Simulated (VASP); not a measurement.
# C (P6_3/mmc) in VASP: relaxation of cell and atoms with PBEsol

Aim: the relaxation of cell and atoms of C with PBEsol.

All numbers are computed with VASP 6.6.1; they aren't measurements. Logs are shortened: lines on timing, memory, paths and dates and some standing lists are left out, and cuts for length are marked.

## (1) The cell of the first run

The structure is hexagonal, space group P6_3/mmc (No. 194). The conventional cell has a = 2.063 Å, b = 2.063 Å, c = 3.645 Å, α = 90.00°, β = 90.00°, γ = 120.00°. Within 2.7 Å of C (site symmetry -6m2) lie 12 C at 2.06 to 2.18 Å.

## (2) Relaxation of cell and atoms, PBEsol

Contents of INCAR:

```
SYSTEM = C
PREC = Accurate
ENCUT = 600
EDIFF = 1E-6
ISMEAR = 0
SIGMA = 0.1
LREAL = .FALSE.
LASPH = .TRUE.
NELM = 100
ALGO = Normal
ISIF = 3
LWAVE = .FALSE.
LCHARG = .FALSE.
GGA = PS
IBRION = 2
NSW = 100
EDIFFG = -0.01
```

Contents of KPOINTS:

```
regular mesh
0
G
  30 30 16
  0 0 0
```

Contents of POSCAR:

```
C
1.0
    2.0629345695      0.0000000000      0.0000000000
   -1.0314672847      1.7865537435      0.0000000000
    0.0000000000      0.0000000000      3.6453574585
C
2
Direct
    0.3333333333      0.6666666667      0.2500000000
    0.6666666667      0.3333333333      0.7500000000
```

Potentials or basis: VASP PAW PBE potentials, release 64 (C).

On the command line:

```console
$ cat potpaw_PBE.64/C/POTCAR > POTCAR
$ mpirun -np 1 vasp_std > vasp.out
```

OUTCAR:

```text
SYSTEM = C
   PREC = Accurate
   ENCUT = 600
   EDIFF = 1E-6
   ISMEAR = 0
   LREAL = .FALSE.
   LASPH = .TRUE.
   NELM = 100
   ISIF = 3
   GGA = PS
   IBRION = 2
   NSW = 100
   EDIFFG = -0.01

 ion  position               nearest neighbor table
   1  0.333  0.667  0.250-
   2  0.667  0.333  0.750-

  LATTYP: Found a hexagonal cell.
 ALAT       =     2.0629345695
 C/A-ratio  =     1.7670737174

  Lattice vectors:

 A1 = (   2.0629345695,   0.0000000000,   0.0000000000)
 A2 = (  -1.0314672847,   1.7865537435,   0.0000000000)
 A3 = (   0.0000000000,   0.0000000000,   3.6453574585)

Analysis of symmetry for initial positions (statically):
=====================================================================
 Subroutine PRICEL returns:
 Original cell was already a primitive cell.

 Routine SETGRP: Setting up the symmetry group for a
 hexagonal supercell.

 Subroutine GETGRP returns: Found 24 space group operations
 (whereof 12 operations were pure point group operations)
 out of a pool of 24 trial point group operations.

The static configuration has the point symmetry D_3d.
 The point group associated with its full space group is D_6h.

Analysis of symmetry for dynamics (positions and initial velocities):
=====================================================================
 Subroutine PRICEL returns:
 Original cell was already a primitive cell.

 Routine SETGRP: Setting up the symmetry group for a
 hexagonal supercell.

 Subroutine GETGRP returns: Found 24 space group operations
 (whereof 12 operations were pure point group operations)
 out of a pool of 24 trial point group operations.

The dynamic configuration has the point symmetry D_3d.
 The point group associated with its full space group is D_6h.

 Subroutine INISYM returns: Found 24 space group operations
 (whereof 12 operations are pure point group operations),
 and found     1 'primitive' translations

----------------------------------------------------------------------------------------

                                     Primitive cell

  volume of cell :      13.4351

  direct lattice vectors                    reciprocal lattice vectors
     2.062934569  0.000000000  0.000000000     0.484746349  0.279868435  0.000000000
    -1.031467285  1.786553744  0.000000000     0.000000000  0.559736870  0.000000000
     0.000000000  0.000000000  3.645357458     0.000000000  0.000000000  0.274321520

  length of vectors
     2.062934569  2.062934569  3.645357458     0.559736870  0.559736870  0.274321520

  position of ions in fractional coordinates (direct lattice)
     0.333333333  0.666666667  0.250000000
     0.666666667  0.333333333  0.750000000

  ion indices of the primitive-cell ions
   primitive index   ion index
                 1           1
                 2           2

----------------------------------------------------------------------------------------

 KPOINTS: regular mesh

Automatic generation of k-mesh.
 Grid dimensions read from file:
 generate k-points for:   30   30   16

 Generating k-lattice:

  Cartesian coordinates                     Fractional coordinates (reciprocal lattice)
     0.016158212  0.009328948  0.000000000     0.033333333  0.000000000  0.000000000
     0.000000000  0.018657896  0.000000000     0.000000000  0.033333333  0.000000000
     0.000000000  0.000000000  0.017145095     0.000000000  0.000000000  0.062500000

  Length of vectors
     0.018657896  0.018657896  0.017145095

  Shift w.r.t. Gamma in fractional coordinates (k-lattice)
     0.000000000  0.000000000  0.000000000

 Subroutine IBZKPT returns following result:
 ===========================================

 Found    819 irreducible k-points:

 Following reciprocal coordinates:
            Coordinates               Weight
  0.000000  0.000000  0.000000      1.000000
  0.033333  0.000000  0.000000      6.000000
  0.066667  0.000000  0.000000      6.000000
  0.100000  0.000000  0.000000      6.000000
  0.133333  0.000000  0.000000      6.000000
  0.166667  0.000000  0.000000      6.000000
[... 16 lines left out ...]
  0.233333  0.033333  0.000000     12.000000
  0.266667  0.033333  0.000000     12.000000
 [... further k-points ...]
   k-points           NKPTS =    819   k-points in BZ     NKDIM =    819   number of bands    NBANDS=      8
   number of dos      NEDOS =    301   number of ions     NIONS =      2
   total plane-waves  NPLWV =   7680
   dimension x,y,z NGX =    16 NGY =   16 NGZ =   30
   dimension x,y,z NGXF=    32 NGYF=   32 NGZF=   60
   ions per type =               2
   NGX,Y,Z   is equivalent  to a cutoff of  12.89, 12.89, 13.68 a.u.
   NGXF,Y,Z  is equivalent  to a cutoff of  25.79, 25.79, 27.36 a.u.
 SYSTEM =  C
   PREC   = accura    normal or accurate (medium, high low for compatibility)
   ISTART =      0    job   : 0-new  1-cont  2-samecut
   ICHARG =      2    charge: 1-file 2-atom 10-const
   ISPIN  =      1    spin polarized calculation?
   LNONCOLLINEAR =      F non collinear calculations
   LSORBIT =      F    spin-orbit coupling
   LASPH  =      T    aspherical Exc in radial PAW
   ENCUT  =  600.0 eV  44.10 Ry    6.64 a.u.   4.12  4.12  7.28*2*pi/ulx,y,z
   NELM   =    100;   NELMIN=  2; NELMDL= -5     # of ELM steps
   EDIFF  = 0.1E-05   stopping-criterion for ELM
   LREAL  =      F    real-space projection
   EDIFFG = -.1E-01   stopping-criterion for IOM
   NSW    =    100    number of steps for IOM
   IBRION =      2    ionic relax: 0-MD 1-quasi-New 2-CG
   NFREE  =      1    steps in history (QN), initial steepest desc. (CG)
   ISIF   =      3    stress and relaxation
   ISYM   =      2    0-nonsym 1-usesym 2-fastsym
   POTIM  = 0.5000    time-step for ionic-motion
   TEBEG  =    0.0;   TEEND  =   0.0 temperature during run
   PSTRESS=    0.0 pullay stress
   NELECT =       8.0000    total number of electrons
   NUPDOWN=      -1.0000    fix difference up-down
   EMIN   =  10.00;   EMAX   =-10.00  energy-range for DOS
   EFERMI =   0.00;   METHOD = LEGACY
   ISMEAR =     0;   SIGMA  =   0.10  broadening in eV -4-tet -1-fermi 0-gaus
   EFERMI_NEDOS =   21; number of points for ismear=-14 and -15
   IALGO  =     38    algorithm
   IMIX   =      4    mixing-type and parameters
     AMIX     =   0.40;   BMIX     =  1.00
     AMIX_MAG =   1.60;   BMIX_MAG =  1.00
  volume/ion in A,a.u.               =       6.72        45.33
  Fermi-wavevector in a.u.,A,eV,Ry     =   1.377286  2.602694 25.809136  1.896918
  Thomas-Fermi vector in A             =   2.502454
   LORBIT       =      0    0 simple, 1 ext, 2 COOP (PROOUT), +10 PAW based schemes
   GGA     = PS    functional components
   LHFCALC =     F    Hartree Fock is set to
   AEXX    =    0.0000 exact exchange contribution
   IVDW    =     0    specifies the selected vdW correction
   LEPSILON=     F    determine dielectric tensor
   LRPA    =     F    only Hartree local field effects (RPA)
 conjugate gradient relaxation of ions
 non-spin polarized calculation
 Gauss-broadening in eV      SIGMA  =   0.10
  energy-cutoff  :      600.00
  volume of cell :       13.44
 maximum number of plane-waves:       465
   NGX =  9   NGY =  9   NGZ = 15

--------------------------------------- Ionic step        1  -------------------------------------------

 number of electron       8.0000000 magnetization

 Free energy of the ion-electron system (eV)
  ---------------------------------------------------
  ext. energy  EPLUGINS =         0.00000000
  ---------------------------------------------------
  free energy    TOTEN  =       -10.60020424 eV

  energy without entropy =      -10.59703997  energy(sigma->0) =      -10.59862210

------------------------ aborting loop because EDIFF is reached ----------------------------------------

  FORCE on cell =-STRESS in cart. coord.  units (eV):
  Direction    XX          YY          ZZ          XY          YZ          ZX
  --------------------------------------------------------------------------------------
  -------------------------------------------------------------------------------------
  Total       -0.5030534     -0.5030534      0.4391322     -0.0000000      0.0000000      0.0000000
  in kB      -59.9905710    -59.9905710     52.3677838     -0.0000000      0.0000000      0.0000000
  external PRESSURE =     -22.5377861 kB  Pullay stress =       0.0000000 kB
[... 89 lines left out ...]
  FREE ENERGIE OF THE ION-ELECTRON SYSTEM (eV)
  ---------------------------------------------------
  free  energy   TOTEN  =       -10.6510369228 eV

  energy  without entropy=      -10.6479736235  energy(sigma->0) =      -10.64950527

 E-fermi :  10.1638     XC(G=0): -13.2092

 val. band max:       10.1609869554   @ k =   0.4333   0.0333   0.0625
 cond. band min:      10.1659288967   @ k =   0.2000   0.1667   0.0625
 fundamental gap:      0.0049419413
 Fermi energy:        10.1637670091

 k-point     1 :       0.0000    0.0000    0.0000
  band No.  band energies     occupation
      1     -13.3277      2.00000
      2     -11.6012      2.00000
      3      -2.3044      2.00000
      4       4.4533      2.00000
      5      16.5310      0.00000
      6      27.9368      0.00000
      7      27.9368      0.00000
      8      28.0198      0.00000
[... 243 lines left out ...]
 k-point    24 :       0.2667    0.0333    0.0000
  band No.  band energies     occupation
      1      -8.9319      2.00000
      2      -7.4991      2.00000
      3       3.0836      2.00000
      4       9.1792      2.00000
      5      14.8477      0.00000
      6      15.7892      0.00000
      7      22.3376      0.00000
      8      22.6695      0.00000

 [... further k-points ...]

[... ionic steps 4 to 26 ...]

--------------------------------------- Ionic step       27  -------------------------------------------

 number of electron       7.9999996 magnetization

------------------------ aborting loop because EDIFF is reached ----------------------------------------

  FORCE on cell =-STRESS in cart. coord.  units (eV):
  Direction    XX          YY          ZZ          XY          YZ          ZX
  --------------------------------------------------------------------------------------
  -------------------------------------------------------------------------------------
  Total        0.0580690      0.0580690      0.0477278      0.0000000      0.0000000      0.0000000
  in kB        6.8776987      6.8776987      5.6528877      0.0000000      0.0000000      0.0000000
  external PRESSURE =       6.4694284 kB  Pullay stress =       0.0000000 kB
[... 57 lines left out ...]
  energy  without entropy=      -11.3836828679  energy(sigma->0) =      -11.38483574

--------------------------------------- Ionic step       29  -------------------------------------------

 number of electron       7.9999996 magnetization

 Free energy of the ion-electron system (eV)
  ---------------------------------------------------
  ext. energy  EPLUGINS =         0.00000000
  ---------------------------------------------------
  free energy    TOTEN  =       -11.38602211 eV

  energy without entropy =      -11.38371500  energy(sigma->0) =      -11.38486856

 E-fermi :   8.6657     XC(G=0): -12.6263

 val. band max:        8.6645053900   @ k =   0.4000   0.0667   0.1250
 cond. band min:       8.6668403967   @ k =   0.2667   0.2333   0.1250
 fundamental gap:      0.0023350067
 Fermi energy:         8.6657371375

 k-point     1 :       0.0000    0.0000    0.0000
  band No.  band energies     occupation
      1     -13.6714      2.00000
      2     -12.4218      2.00000
      3      -2.5885      2.00000
      4       2.8827      2.00000
      5      14.3262      0.00000
      6      25.1882      0.00000
      7      25.1882      0.00000
      8      25.2534      0.00000
[... 243 lines left out ...]
 k-point    24 :       0.2667    0.0333    0.0000
  band No.  band energies     occupation
      1      -9.4516      2.00000
      2      -8.4126      2.00000
      3       2.4982      2.00000
      4       7.3759      2.00000
      5      13.0166      0.00000
      6      13.7299      0.00000
      7      19.9693      0.00000
      8      20.3065      0.00000

 [... further k-points ...]

------------------------ aborting loop because EDIFF is reached ----------------------------------------

  FORCE on cell =-STRESS in cart. coord.  units (eV):
  Direction    XX          YY          ZZ          XY          YZ          ZX
  --------------------------------------------------------------------------------------
  -------------------------------------------------------------------------------------
  Total       -0.0076162     -0.0076162      0.0195109     -0.0000000      0.0000000      0.0000000
  in kB       -0.8998001     -0.8998001      2.3050780     -0.0000000      0.0000000      0.0000000
  external PRESSURE =       0.1684926 kB  Pullay stress =       0.0000000 kB
[... 17 lines left out ...]
  FREE ENERGIE OF THE ION-ELECTRON SYSTEM (eV)
  ---------------------------------------------------
  free  energy   TOTEN  =       -11.3860221129 eV

  energy  without entropy=      -11.3837149971  energy(sigma->0) =      -11.38486856

 reached required accuracy - stopping structural energy minimisation
```

It took 9.4 min on 1 thread of Intel Xeon 8259CL, shared host; peak memory 0.2 GiB.

What came out:

| Quantity | Value |
| --- | --- |
| Free energy | -11.3860 eV |
| Relaxed volume | 6.78 Å³/atom |
| Relaxed cell | a = 1.703 Å, b = 1.703 Å, c = 5.400 Å, α = 90.00°, β = 90.00°, γ = 120.00° |
| Space group after relaxing (to 0.1 Å) | P6_3/mmc (No. 194) |
| Energy gained by relaxing | 392.9 meV/atom |
| Ionic steps | 29 |
| Pressure after relaxing | 0.0 GPa |
| Band gap on the k mesh | zero (bands 4 and 5 overlap by 3.07 eV) |

The path:
| step | energy change (eV) | largest force (eV/Å) | pressure (GPa) | volume (Å³) |
| --- | --- | --- | --- | --- |
| 1 | 0.0000 | 0.0000 | -2.25 | 13.44 |
| 2 | -0.0183 | 0.0000 | 0.14 | 13.25 |
| 3 | -0.0508 | 0.0000 | 4.91 | 12.91 |
| 4 | -0.0878 | 0.0000 | 16.34 | 12.20 |
| 5 | 0.0413 | 0.0000 | 51.08 | 10.72 |
| 6 | -0.0596 | 0.0000 | 32.37 | 11.44 |
| 7 | -0.0852 | 0.0000 | 21.90 | 11.91 |
| 8 | -0.0880 | 0.0000 | 22.07 | 11.90 |
| 9 | -0.0964 | 0.0000 | 22.55 | 11.87 |
| 10 | -0.1123 | 0.0000 | 24.16 | 11.81 |
| 11 | -0.1337 | 0.0000 | 27.36 | 11.67 |
| 12 | -0.2411 | 0.0000 | 30.93 | 11.33 |
| 13 | -0.0526 | 0.0000 | 99.30 | 10.49 |
| 14 | -0.3445 | 0.0000 | 39.14 | 11.10 |
| 15 | -0.3287 | 0.0000 | 63.55 | 10.81 |
| 16 | -0.3583 | 0.0000 | 54.20 | 10.92 |
| 17 | -0.3811 | 0.0000 | 58.14 | 10.95 |
| 18 | -0.3811 | 0.0000 | 62.19 | 10.98 |
| 19 | -0.3836 | 0.0000 | 60.68 | 10.97 |
| 20 | -0.4244 | 0.0000 | 56.65 | 11.08 |
| 21 | -0.5318 | 0.0000 | 45.55 | 11.44 |
| 22 | -0.6847 | 0.0000 | 26.65 | 12.17 |
| 23 | -0.7849 | 0.0000 | -1.96 | 13.72 |
| 24 | -0.7858 | 0.0000 | -0.01 | 13.58 |
| 25 | -0.7857 | 0.0000 | 0.83 | 13.53 |
| 26 | -0.7857 | 0.0000 | 0.75 | 13.53 |
| 27 | -0.7857 | 0.0000 | 0.65 | 13.53 |
| 28 | -0.7858 | 0.0000 | 0.43 | 13.54 |
| 29 | -0.7858 | 0.0000 | 0.02 | 13.56 |

Final structure:
```cif
data_structure
_symmetry_space_group_name_H-M 'P 1'
_symmetry_Int_Tables_number 1
_cell_length_a 1.7029
_cell_length_b 1.7029
_cell_length_c 5.3999
_cell_angle_alpha 90.000
_cell_angle_beta 90.000
_cell_angle_gamma 120.000
_cell_volume 13.56
loop_
_atom_site_label
_atom_site_type_symbol
_atom_site_fract_x
_atom_site_fract_y
_atom_site_fract_z
_atom_site_occupancy
C1 C 0.33333 0.66667 0.25000 1
C2 C 0.66667 0.33333 0.75000 1
```

Caveat: a cell axis changed by over 15 % at a fixed basis, so the end point is rough; the PAW data sets were made with another functional, which shifts forces and pressure a little.
